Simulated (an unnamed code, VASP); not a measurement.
**MgBe3Ge in VASP and in the unnamed code**

File INCAR:

```
SYSTEM = MgBe3Ge
PREC = Accurate
ENCUT = 600
EDIFF = 1E-6
ISMEAR = 0
SIGMA = 0.1
LREAL = .False.
LASPH = .True.
NELM = 60
ALGO = Normal
ISIF = 3
LWAVE = .False.
LCHARG = .False.
GGA = PE
IBRION = 2
NSW = 90
EDIFFG = -0.04
```

File KPOINTS:

```
regular mesh
0
Gamma
  6 6 6
  0 0 0
```

POSCAR

```
MgBe3Ge
1.0
    4.2416519400      0.0000000000      0.0000000000
   -2.1208259700      3.6733783300      0.0000000000
    0.0000000000      0.0000000000      3.6891707500
Mg Be Ge
1 3 1
Direct
    0.0000000000      0.0000000000      0.0000000000
    0.5627098500      0.0000000000      0.0000000000
    0.0000000000      0.5627098500      0.0000000000
    0.4372901500      0.4372901500      0.0000000000
    0.0000000000      0.0000000000      0.5000000000
```

Input for the unnamed code:

```yaml
crystal:
  lattice:
    - [4.24165194, 0.0, 0.0]
    - [-2.12082597, 3.67337833, 0.0]
    - [0.0, 0.0, 3.68917075]
  atoms:
    - { symbol: Mg, position: [0.0, 0.0, 0.0] }
    - { symbol: Be, position: [0.56270985, 0.0, 0.0] }
    - { symbol: Be, position: [0.0, 0.56270985, 0.0] }
    - { symbol: Be, position: [0.43729015, 0.43729015, 0.0] }
    - { symbol: Ge, position: [0.0, 0.0, 0.5] }
basis:
  ecutwfc: 420
kpoints:
  mp_grid: { grid: [6, 6, 6] }
hamiltonian:
  xc: pbe
scf:
  occupations: { method: gaussian, width: 0.1 }
  lower_state_search: "off"
output:
  forces: true
  stress: true
  eigenvalues: true
relax:
  adjacent_minimum: "off"
  f_tol: 0.04
  max_steps: 70
  cell: { stress_tol: 0.4 }
```

Alike in both runs: task relaxation of cell and atoms; functional PBE; k mesh 6 × 6 × 6; occupations gaussian, width 0.1 eV; no spin polarisation.

```csv
,VASP,unnamed code
version,VASP 6.6.1,unnamed code
potentials or method,"VASP PAW PBE potentials, release 64 (Mg, Be, Ge_d), cutoff 600 eV","scalar-relativistic, plane waves, PAW"
valence electrons in the cell,22,30
```

```tsv
	VASP	unnamed code	unnamed code less VASP
gap on the k mesh at the Fermi level, each at its own relaxed structure (eV)	none	none	-
relaxed volume (Å³/atom)	19.74	19.77	+0.038
relaxed cell length with the largest relative difference (Å)	5.068	5.076	+0.0078
```

A gap of «none» marks a metal or a gap that the smearing closes. VASP's potentials hold 22 valence electrons a cell and the unnamed code's 30, so a difference there can come from the potentials and not from the codes.

Noted on VASP's run: the volume moved by over 15 %.

Cost of the runs:

- unnamed code: 69 s of wall time on 1 thread of an Arm Neoverse V1, started by `dft run input.yaml --threads 1 --pin off --max-ram 2560MiB --backend cpu --events-out ev --progress --plain --runs-dir out`.

Each run was timed once on a shared host, so it is rough. The unnamed code's time covers its whole relaxation, of 13 steps. The unnamed code was a development build.
